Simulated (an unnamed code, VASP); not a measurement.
**Ga5As3N2: VASP beside the unnamed code**

```xyz
10
Lattice="4.7516 -2.5354 0.0247 4.7516 2.5354 0.0247 -4.5800 0.0000 7.2376" Properties=species:S:1:pos:R:3 pbc="T T T"
Ga    2.4616    0.0000    3.6434
Ga    0.0476    0.0000    5.7902
Ga   -3.0747    0.0000    7.1549
Ga    7.9979    0.0000    0.1320
Ga    4.8756    0.0000    1.4967
As   -0.0334    0.0000    2.1366
As   -2.2900    0.0000    3.6188
As    4.9566    0.0000    5.1503
N     1.5334    0.0000    7.1942
N     3.3898    0.0000    0.0927
```

Alike in both runs: functional PBE; k mesh 10 × 10 × 6; occupations gaussian, width 0.1 eV; no spin polarisation.

The unnamed code relaxed the structure, and its values are those at the end. VASP's run is a single point on that final structure, the one shown.

|  | VASP | unnamed code |
| --- | --- | --- |
| version | VASP 6.6.1 | unnamed code |
| potentials or method | VASP PAW PBE potentials, release 64 (Ga_d, As, N) | scalar-relativistic, plane waves, PAW |
| plane-wave cutoff (eV) | 520 | 420 |
| valence electrons in the cell | 90 | 120 |

```tsv
	VASP	unnamed code	unnamed code less VASP
gap on the k mesh at the Fermi level (eV)	none	none	-
pressure (GPa)	0.1	0.0	-0.15
rms of the force components (eV/Å)	0.010	0.001	-0.0087
```

A gap of «none» marks a metal or a gap that the smearing closes. The functional is the same, so the differences come from potentials, cutoffs and numerics. VASP's potentials hold 90 valence electrons a cell and the unnamed code's 120, so a difference there can come from the potentials and not from the codes.

Cost of the runs:

|  | VASP | unnamed code |
| --- | --- | --- |
| wall time | not given | 13 min |
| run on | 4 cores (one MPI rank each) | 4 threads |
| processor | Intel Xeon Platinum 8259CL (Skylake/Cascade Lake) | AMD EPYC (Zen 3) |
| launch command | `mpirun -np 4 vasp_std > vasp.out` | `dft run input.yaml --threads 4 --pin off --max-ram 8192MiB --backend cpu --events-out ev --progress --plain --runs-dir out` |

Each run was timed once on a host shared with other jobs, which can slow it. The unnamed code's time covers its whole relaxation, of 8 steps. The unnamed code was a development build.
